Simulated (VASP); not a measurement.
# Ba (Im-3m) in VASP: single point with PBE

Aim: the single point of Ba with PBE.

Everything below comes from runs of VASP 6.6.1. Logs are shortened: lines on timing, memory, paths and dates and some standing lists are left out, and cuts for length are marked.

### 1 The cell of the first run

Symmetry: Im-3m, No. 229, cubic system. The conventional cell has a = 4.887 Å, b = 4.887 Å, c = 4.887 Å, α = 90.00°, β = 90.00°, γ = 90.00°. Within 5.6 Å of Ba (site symmetry m-3m) lie 14 Ba at 4.23 to 4.89 Å.

### 2 Single point, PBE (58.37 Å³/atom)

INCAR reads:

```
PREC = Accurate
ENCUT = 500
EDIFF = 1E-6
ISMEAR = -1
SIGMA = 0.08
LREAL = False
LASPH = True
NELM = 120
ALGO = Normal
ISIF = 2
LWAVE = False
LCHARG = True
GGA = PE
LELF = True
LVHAR = True
NBANDS = 11
GGA_COMPAT = False
```

KPOINTS reads:

```
regular mesh
0
Gamma
  11 11 11
```

POSCAR reads:

```
Ba
1.0
   -2.4436269182      2.4436269182      2.4436269182
    2.4436269182     -2.4436269182      2.4436269182
    2.4436269182      2.4436269182     -2.4436269182
Ba
1
Direct
    0.0000000000      0.0000000000      0.0000000000
```

Potentials or basis: VASP PAW PBE potentials, release 64 (Ba_sv).

Command:

```sh
$ cat potpaw_PBE.64/Ba_sv/POTCAR > POTCAR
$ mpirun -np 1 vasp_std > vasp.out
```

OUTCAR:

```text
PREC = Accurate
   ENCUT = 500
   EDIFF = 1E-6
   ISMEAR = -1
   LREAL = False
   LASPH = True
   NELM = 120
   ISIF = 2
   GGA = PE

 ion  position               nearest neighbor table
   1  0.000  0.000  0.000-

  LATTYP: Found a body centered cubic cell.
 ALAT       =     4.8872538364

  Lattice vectors:

 A1 = (  -2.4436269182,   2.4436269182,   2.4436269182)
 A2 = (   2.4436269182,  -2.4436269182,   2.4436269182)
 A3 = (   2.4436269182,   2.4436269182,  -2.4436269182)

Analysis of symmetry for initial positions (statically):
=====================================================================
 Subroutine PRICEL returns:
 Original cell was already a primitive cell.

 Routine SETGRP: Setting up the symmetry group for a
 body centered cubic supercell.

 Subroutine GETGRP returns: Found 48 space group operations
 (whereof 48 operations were pure point group operations)
 out of a pool of 48 trial point group operations.

The static configuration has the point symmetry O_h .

Analysis of symmetry for dynamics (positions and initial velocities):
=====================================================================
 Subroutine PRICEL returns:
 Original cell was already a primitive cell.

 Routine SETGRP: Setting up the symmetry group for a
 body centered cubic supercell.

 Subroutine GETGRP returns: Found 48 space group operations
 (whereof 48 operations were pure point group operations)
 out of a pool of 48 trial point group operations.

The dynamic configuration has the point symmetry O_h .

 Subroutine INISYM returns: Found 48 space group operations
 (whereof 48 operations are pure point group operations),
 and found     1 'primitive' translations

----------------------------------------------------------------------------------------

                                     Primitive cell

  volume of cell :      58.3666

  direct lattice vectors                    reciprocal lattice vectors
    -2.443626918  2.443626918  2.443626918     0.000000000  0.204613886  0.204613886
     2.443626918 -2.443626918  2.443626918     0.204613886  0.000000000  0.204613886
     2.443626918  2.443626918 -2.443626918     0.204613886  0.204613886  0.000000000

  length of vectors
     4.232485977  4.232485977  4.232485977     0.289367733  0.289367733  0.289367733

  position of ions in fractional coordinates (direct lattice)
     0.000000000  0.000000000  0.000000000

  ion indices of the primitive-cell ions
   primitive index   ion index
                 1           1

----------------------------------------------------------------------------------------

 KPOINTS: regular mesh

Automatic generation of k-mesh.
 Grid dimensions read from file:
 generate k-points for:   11   11   11

 Generating k-lattice:

  Cartesian coordinates                     Fractional coordinates (reciprocal lattice)
     0.000000000  0.018601262  0.018601262     0.090909091  0.000000000  0.000000000
     0.018601262  0.000000000  0.018601262     0.000000000  0.090909091  0.000000000
     0.018601262  0.018601262  0.000000000     0.000000000  0.000000000  0.090909091

  Length of vectors
     0.026306158  0.026306158  0.026306158

  Shift w.r.t. Gamma in fractional coordinates (k-lattice)
     0.000000000  0.000000000  0.000000000

 Subroutine IBZKPT returns following result:
 ===========================================

 Found     56 irreducible k-points:

 Following reciprocal coordinates:
            Coordinates               Weight
  0.000000  0.000000  0.000000      1.000000
  0.090909  0.000000  0.000000     12.000000
  0.181818  0.000000  0.000000     12.000000
  0.272727  0.000000  0.000000     12.000000
  0.363636  0.000000  0.000000     12.000000
  0.454545  0.000000  0.000000     12.000000
[... 16 lines left out ...]
  0.272727  0.181818  0.090909     48.000000
  0.363636  0.181818  0.090909     24.000000
 [... further k-points ...]
   k-points           NKPTS =     56   k-points in BZ     NKDIM =     56   number of bands    NBANDS=     11
   number of dos      NEDOS =    301   number of ions     NIONS =      1
   total plane-waves  NPLWV =  32768
   dimension x,y,z NGX =    32 NGY =   32 NGZ =   32
   dimension x,y,z NGXF=    64 NGYF=   64 NGZF=   64
   ions per type =               1
   NGX,Y,Z   is equivalent  to a cutoff of  12.57, 12.57, 12.57 a.u.
   NGXF,Y,Z  is equivalent  to a cutoff of  25.14, 25.14, 25.14 a.u.
 SYSTEM =  unknown system
   PREC   = accura    normal or accurate (medium, high low for compatibility)
   ISTART =      0    job   : 0-new  1-cont  2-samecut
   ICHARG =      2    charge: 1-file 2-atom 10-const
   ISPIN  =      1    spin polarized calculation?
   LNONCOLLINEAR =      F non collinear calculations
   LSORBIT =      F    spin-orbit coupling
   LASPH  =      T    aspherical Exc in radial PAW
   ENCUT  =  500.0 eV  36.75 Ry    6.06 a.u.   7.72  7.72  7.72*2*pi/ulx,y,z
   NELM   =    120;   NELMIN=  2; NELMDL= -5     # of ELM steps
   EDIFF  = 0.1E-05   stopping-criterion for ELM
   LREAL  =      F    real-space projection
   EDIFFG = 0.1E-04   stopping-criterion for IOM
   NSW    =      0    number of steps for IOM
   IBRION =     -1    ionic relax: 0-MD 1-quasi-New 2-CG
   NFREE  =      0    steps in history (QN), initial steepest desc. (CG)
   ISIF   =      2    stress and relaxation
   ISYM   =      2    0-nonsym 1-usesym 2-fastsym
   POTIM  = 0.5000    time-step for ionic-motion
   TEBEG  =    0.0;   TEEND  =   0.0 temperature during run
   PSTRESS=    0.0 pullay stress
   NELECT =      10.0000    total number of electrons
   NUPDOWN=      -1.0000    fix difference up-down
   EMIN   =  10.00;   EMAX   =-10.00  energy-range for DOS
   EFERMI =   0.00;   METHOD = LEGACY
   ISMEAR =    -1;   SIGMA  =   0.08  broadening in eV -4-tet -1-fermi 0-gaus
   EFERMI_NEDOS =   21; number of points for ismear=-14 and -15
   IALGO  =     38    algorithm
   IMIX   =      4    mixing-type and parameters
     AMIX     =   0.40;   BMIX     =  1.00
     AMIX_MAG =   1.60;   BMIX_MAG =  1.00
  volume/ion in A,a.u.               =      58.37       393.88
  Fermi-wavevector in a.u.,A,eV,Ry     =   0.909257  1.718246 11.248591  0.826748
  Thomas-Fermi vector in A             =   2.033280
   LORBIT       =      0    0 simple, 1 ext, 2 COOP (PROOUT), +10 PAW based schemes
   GGA     = PE    functional components
   LHFCALC =     F    Hartree Fock is set to
   AEXX    =    0.0000 exact exchange contribution
   IVDW    =     0    specifies the selected vdW correction
   LEPSILON=     F    determine dielectric tensor
   LRPA    =     F    only Hartree local field effects (RPA)
 non-spin polarized calculation
  energy-cutoff  :      500.00
  volume of cell :       58.37
 maximum number of plane-waves:      1496
   NGX = 15   NGY = 15   NGZ = 15

 number of electron      10.0000001 magnetization

 Free energy of the ion-electron system (eV)
  ---------------------------------------------------
  ext. energy  EPLUGINS =         0.00000000
  ---------------------------------------------------
  free energy    TOTEN  =        -1.90764344 eV

  energy without entropy =       -1.88206511  energy(sigma->0) =       -1.89485427

 E-fermi :   1.9088     XC(G=0):  -7.6566

 val. band max:        1.8857906812   @ k =   0.1818   0.1818   0.1818
 cond. band min:       1.9483801234   @ k =  -0.4545   0.4545   0.2727
 fundamental gap:      0.0625894422
 Fermi energy:         1.9088453853

 k-point     1 :       0.0000    0.0000    0.0000
  band No.  band energies     occupation
      1     -26.8514      2.00000
      2     -11.7513      2.00000
      3     -11.7513      2.00000
      4     -11.7513      2.00000
      5      -0.8748      2.00000
      6       3.8243      0.00000
      7       3.8243      0.00000
      8       3.8243      0.00000
      9       5.3303      0.00000
     10       5.3303      0.00000
     11       9.0674      0.00000

 k-point     2 :       0.0909    0.0000    0.0000
  band No.  band energies     occupation
      1     -26.8466      2.00000
      2     -11.8020      2.00000
      3     -11.7665      2.00000
      4     -11.7517      2.00000
      5      -0.7055      2.00000
      6       3.6855      0.00000
      7       3.7479      0.00000
      8       3.9971      0.00000
      9       5.1109      0.00000
     10       5.3174      0.00000
     11       9.2624      0.00000

 k-point     3 :       0.1818    0.0000    0.0000
  band No.  band energies     occupation
      1     -26.8338      2.00000
      2     -11.9339      2.00000
      3     -11.8070      2.00000
      4     -11.7528      2.00000
      5      -0.2439      2.00000
      6       3.3644      0.00000
      7       3.4246      0.00000
      8       4.5046      0.00000
      9       4.9669      0.00000
     10       5.3237      0.00000
     11       9.6242      0.00000

 k-point     4 :       0.2727    0.0000    0.0000
  band No.  band energies     occupation
      1     -26.8170      2.00000
      2     -12.0988      2.00000
      3     -11.8590      2.00000
      4     -11.7543      2.00000
      5       0.3573      2.00000
      6       3.0187      0.00000
      7       3.0475      0.00000
      8       5.1331      0.00000
      9       5.3128      0.00000
     10       5.4247      0.00000
     11       9.3467      0.00000

 k-point     5 :       0.3636    0.0000    0.0000
  band No.  band energies     occupation
      1     -26.8014      2.00000
      2     -12.2434      2.00000
      3     -11.9059      2.00000
      4     -11.7557      2.00000
      5       0.8118      2.00000
      6       2.7498      0.00005
      7       3.0243      0.00000
      8       5.3380      0.00000
      9       5.6476      0.00000
     10       6.3459      0.00000
     11       8.5189      0.00000
[... 211 lines left out ...]
 k-point    21 :      -0.0909    0.0909    0.0909
  band No.  band energies     occupation
      1     -26.8420      2.00000
      2     -11.8199      2.00000
      3     -11.7820      2.00000
      4     -11.7820      2.00000
      5      -0.5406      2.00000
      6       3.7355      0.00000
      7       3.7355      0.00000
      8       3.9906      0.00000
      9       4.6292      0.00000
     10       5.5676      0.00000
     11       9.7161      0.00000

 k-point    22 :       0.1818    0.1818    0.0909
  band No.  band energies     occupation
      1     -26.8004      2.00000
      2     -12.2057      2.00000
      3     -11.9008      2.00000
      4     -11.8299      2.00000
      5       1.2523      1.99945
      6       2.5392      0.00076
      7       2.6480      0.00019
      8       5.4417      0.00000
      9       5.7779      0.00000
     10       6.8498      0.00000
     11       9.1374      0.00000

 k-point    23 :       0.2727    0.1818    0.0909
  band No.  band energies     occupation
      1     -26.7913      2.00000
      2     -12.2331      2.00000
      3     -11.9784      2.00000
      4     -11.8445      2.00000
      5       1.6614      1.91325
      6       2.4629      0.00196
      7       2.7136      0.00009
      8       5.5997      0.00000
      9       5.9282      0.00000
     10       7.4680      0.00000
     11       8.2158      0.00000

 k-point    24 :       0.3636    0.1818    0.0909
  band No.  band energies     occupation
      1     -26.7879      2.00000
      2     -12.2349      2.00000
      3     -12.0171      2.00000
      4     -11.8486      2.00000
      5       1.7237      1.82014
      6       2.4493      0.00233
      7       2.9197      0.00001
      8       5.6276      0.00000
      9       5.9976      0.00000
     10       7.2602      0.00000
     11       8.2752      0.00000

 [... further k-points ...]

------------------------ aborting loop because EDIFF is reached ----------------------------------------

  FORCE on cell =-STRESS in cart. coord.  units (eV):
  Direction    XX          YY          ZZ          XY          YZ          ZX
  --------------------------------------------------------------------------------------
  -------------------------------------------------------------------------------------
  Total        0.3229994      0.3229994      0.3229994      0.0000000      0.0000000      0.0000000
  in kB        8.8664070      8.8664070      8.8664070      0.0000000      0.0000000      0.0000000
  external PRESSURE =       8.8664070 kB  Pullay stress =       0.0000000 kB

 VOLUME and BASIS-vectors are now :
 -----------------------------------------------------------------------------
  energy-cutoff  :      500.00
  volume of cell :       58.37
      direct lattice vectors                 reciprocal lattice vectors
    -2.443626918  2.443626918  2.443626918     0.000000000  0.204613886  0.204613886
     2.443626918 -2.443626918  2.443626918     0.204613886  0.000000000  0.204613886
     2.443626918  2.443626918 -2.443626918     0.204613886  0.204613886  0.000000000

 POSITION                                       TOTAL-FORCE (eV/Angst)
 -----------------------------------------------------------------------------------
      0.00000      0.00000      0.00000        -0.000000     -0.000000      0.000000
 -----------------------------------------------------------------------------------
    total drift:                                0.000000      0.000000     -0.000000

  FREE ENERGIE OF THE ION-ELECTRON SYSTEM (eV)
  ---------------------------------------------------
  free  energy   TOTEN  =        -1.9076434350 eV

  energy  without entropy=       -1.8820651094  energy(sigma->0) =       -1.89485427
```

Wall time 12 s (1 thread of Intel Xeon 8481C, shared host); peak memory 0.19 GiB.

Results:

* Free energy: -1.9076 eV
* Pressure: 0.9 GPa
* Band gap on the k mesh: zero (bands 5 and 6 overlap by 1.01 eV)

Caveat: spin-orbit coupling is left out, which moves the levels of the heavy elements.

The gap in the log of VASP goes by the Fermi energy; the results here count the filled bands.